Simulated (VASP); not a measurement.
Set up this calculation in VASP 6.6.1, as the native input.

| Property | Result |
| --- | --- |
| Task | G0W0 quasiparticle levels |
| Functional | PBE |
| Potentials or basis | VASP PAW PBE potentials, release 64 (K_sv_GW, F_GW) |
| Cutoff | 500 eV |
| k mesh | 4 × 4 × 4 |
| Occupations | gaussian, width 0.01 eV |
| Spin | no spin polarisation |
| Dipole correction | no |
| GW scheme | G0W0 |
| GW iterations | 1 |
| Cutoff of the response function | 150 |
| Frequency points | 96 |
| Empty bands | 153 |
| Further INCAR settings | ALGO = EVGW0; EDIFF = 1e-08; NBANDS = 161 |

The system is KF.

```
K F
1.0
     0.07186    2.67764    2.67764
     2.67764    0.07186    2.67764
     2.67764    2.67764    0.07186
K F
1 1
Direct
  0.00000 0.00000 0.00000
  0.50000 0.50000 0.50000
```

One way to write it, as run:

POSCAR

```
KF
1.0
    0.0718561426      2.6776374869      2.6776374869
    2.6776374869      0.0718561426      2.6776374869
    2.6776374869      2.6776374869      0.0718561426
K F
1 1
Direct
    0.0000000000      0.0000000000      0.0000000000
    0.5000000000      0.5000000000      0.5000000000
```

INCAR.step1

```
SYSTEM = KF
PREC = Accurate
ENCUT = 500
EDIFF = 1E-8
ISMEAR = 0
SIGMA = 0.01
LREAL = .FALSE.
LASPH = .TRUE.
NELM = 100
ALGO = Normal
LWAVE = .TRUE.
LCHARG = .FALSE.
GGA = PE
```

INCAR.step2

```
SYSTEM = KF
PREC = Accurate
ENCUT = 500
EDIFF = 1E-8
ISMEAR = 0
SIGMA = 0.01
LREAL = .FALSE.
LASPH = .TRUE.
NELM = 1
ALGO = Exact
LWAVE = .TRUE.
LCHARG = .FALSE.
GGA = PE
NBANDS = 161
LOPTICS = .TRUE.
ISTART = 1
```

INCAR.step3

```
SYSTEM = KF
PREC = Accurate
ENCUT = 500
EDIFF = 1E-8
ISMEAR = 0
SIGMA = 0.01
LREAL = .FALSE.
LASPH = .TRUE.
ALGO = EVGW0
LWAVE = .FALSE.
LCHARG = .FALSE.
GGA = PE
NELMGW = 1
NBANDS = 161
ENCUTGW = 150.0
NOMEGA = 96
PRECFOCK = Fast
ISTART = 1
NBANDSGW = 16
OMEGAMAX = 20
```

KPOINTS

```
Automatic mesh
0
G
  4 4 4
  0 0 0
```

Potentials or basis: VASP PAW PBE potentials, release 64 (K_sv_GW, F_GW).

The run is started by

```console
$ cat potpaw_PBE.64/K_sv_GW/POTCAR potpaw_PBE.64/F_GW/POTCAR > POTCAR
$ cp INCAR.step1 INCAR
$ mpirun -np 1 vasp_std > vasp.out
$ cp INCAR.step2 INCAR
$ mpirun -np 1 vasp_std > vasp.out
$ cp INCAR.step3 INCAR
$ mpirun -np 1 vasp_std > vasp.out
```

Results of the run:

The quasiparticle gap is 9.81 eV and the least direct quasiparticle gap is 9.81 eV. The band gap of the starting levels on the mesh is 6.35 eV and the least direct gap of the starting levels on the mesh is 6.35 eV.

Caveat: the k points lie up to 0.52 Å⁻¹ apart; bands, screening cutoff and mesh are small and nothing is extrapolated, so the quasiparticle values aren't converged.

Run time: 110 s on 1 thread of Intel(R) Xeon(R) 6975P-C (Granite Rapids) (shared host), peak memory 0.41 GiB.
